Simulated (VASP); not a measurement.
Write the native input for VASP 6.6.1 that does the following.

```yaml
Task: relaxation of cell and atoms
Functional: PBE
Potentials_or_basis: VASP PAW PBE potentials, release 64 (Sm_3, H), 4f in core
Cutoff: 500 eV
k_mesh: 6 × 6 × 6
Occupations: gaussian, width 0.1 eV
Spin: no spin polarisation
Dipole_correction: no
Further_INCAR_settings: ALGO = Normal; EDIFF = 1e-07; IBRION = 2; EDIFFG = -0.04; NSW = 90; ISIF = 3
```

The structure of SmH3 lies in POSCAR:

```
SmH3
1.0
    3.4089266234      0.0000000000      0.0000000000
    0.0000000000      3.4089266234      0.0000000000
    0.0000000000      0.0000000000      3.4089266234
Sm H
1 3
Direct
    0.0000000000      0.0000000000      0.0000000000
    0.5000000000      0.5000000000      0.0000000000
    0.5000000000      0.0000000000      0.5000000000
    0.0000000000      0.5000000000      0.5000000000
```

The cell was generated, and may not be a known phase.

These files were run (other wordings do the same):

INCAR

```
SYSTEM = SmH3
PREC = Accurate
ENCUT = 500
EDIFF = 1E-7
ISMEAR = 0
SIGMA = 0.1
LREAL = .False.
LASPH = .True.
NELM = 200
ALGO = Normal
ISIF = 3
LWAVE = .False.
LCHARG = .False.
GGA = PE
IBRION = 2
NSW = 90
EDIFFG = -0.04
GGA_COMPAT = .False.
NELMIN = 4
LMAXMIX = 6
```

KPOINTS

```
regular mesh
0
Gamma
  6 6 6
  0 0 0
```

Potentials or basis: VASP PAW PBE potentials, release 64 (Sm_3, H), 4f in core.

The run is started by

```bash
$ cat potpaw_PBE.64/Sm_3/POTCAR potpaw_PBE.64/H/POTCAR > POTCAR
$ mpirun -np 1 vasp_std > vasp.out
```

Results of the run:

```
Pressure after relaxing : -0.3 GPa
Band gap on the k mesh  : zero (bands 7 and 8 overlap by 0.09 eV)
```

Caveat: the relaxation stopped at its first step, so nothing moved; spin-orbit coupling is left out, which moves the levels of the heavy elements; the 4f electrons are frozen in the core, so they carry no moment and show no levels.

Run time: 6.9 s on 1 thread of AMD EPYC 9R45 96-Core Processor (Zen 5) (shared host), peak memory 0.13 GiB.
